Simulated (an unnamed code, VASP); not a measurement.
# One calculation of Mg3Zn7S10, two programs

```xyz
20
Lattice="-0.0005 -0.0003 6.3602 -0.0060 6.7563 -0.0003 -9.7920 -3.3697 0.0010" Properties=species:S:1:pos:R:3 pbc="T T T"
Mg   -9.7642   -1.1321    0.0109
Mg   -2.0019    1.1081    3.1839
Mg   -9.7632    1.1499    3.1847
S    -7.7525    2.2921    2.3727
S    -3.9901    2.2928    2.3743
S    -5.8572   -1.0903    2.3808
S    -9.7113   -1.1867    2.4648
S    -2.0352    5.5592    2.3729
S    -5.8830    1.1126    5.5599
S    -2.0390    1.1119    5.6449
S    -3.9251    4.4945    5.5605
S    -7.7350   -2.2670    5.5563
S    -9.7875    1.2236    5.6458
Zn   -7.7843    2.2736    0.0083
Zn   -3.9760    2.2639    0.0079
Zn   -5.8372   -1.1218    6.3639
Zn   -2.0055    5.6199    0.0173
Zn   -5.8688    1.1373    3.1878
Zn   -3.9731    4.5042    3.1879
Zn   -7.7417   -2.2547    3.1938
```

Alike in both runs: functional PBE; k mesh 3 × 3 × 2; occupations gaussian, width 0.1 eV; no spin polarisation.

The unnamed code relaxed the structure, and its values are those at the end. VASP's run is a single point on that final structure, the one shown.

|  | VASP | unnamed code |
| --- | --- | --- |
| version | VASP 6.6.1 | unnamed code |
| potentials or method | VASP PAW PBE potentials, release 64 (Mg, S, Zn) | scalar-relativistic, plane waves, PAW |
| plane-wave cutoff (eV) | 600 | 420 |
| valence electrons in the cell | 150 | 174 |

```csv
,VASP,unnamed code,unnamed code less VASP
gap on the k mesh at the Fermi level (eV),2.42,2.42,-0.001
least direct gap on the mesh (eV),2.42,2.42,-0.001
pressure (GPa),0.0,0.0,-0.06
rms of the force components (eV/Å),0.010,0.007,-0.0029
```

VASP's potentials hold 150 valence electrons a cell and the unnamed code's 174, so a difference there can come from the potentials and not from the codes.

How long it took:

|  | unnamed code | VASP |
| --- | --- | --- |
| wall time | 54 s | not given |
| run on | 4 threads | 1 core |
| processor | Arm Neoverse V1 | AMD EPYC (Zen 5) |
| launch command | `dft run input.yaml --threads 4 --pin off --max-ram 9216MiB --backend cpu --events-out ev --progress --plain --runs-dir out` | `mpirun -np 1 vasp_std > vasp.out` |

Each time is that of a single run on a host shared with other jobs, which can slow it. The unnamed code's time covers its whole relaxation, of 3 steps. The unnamed code was a development build.
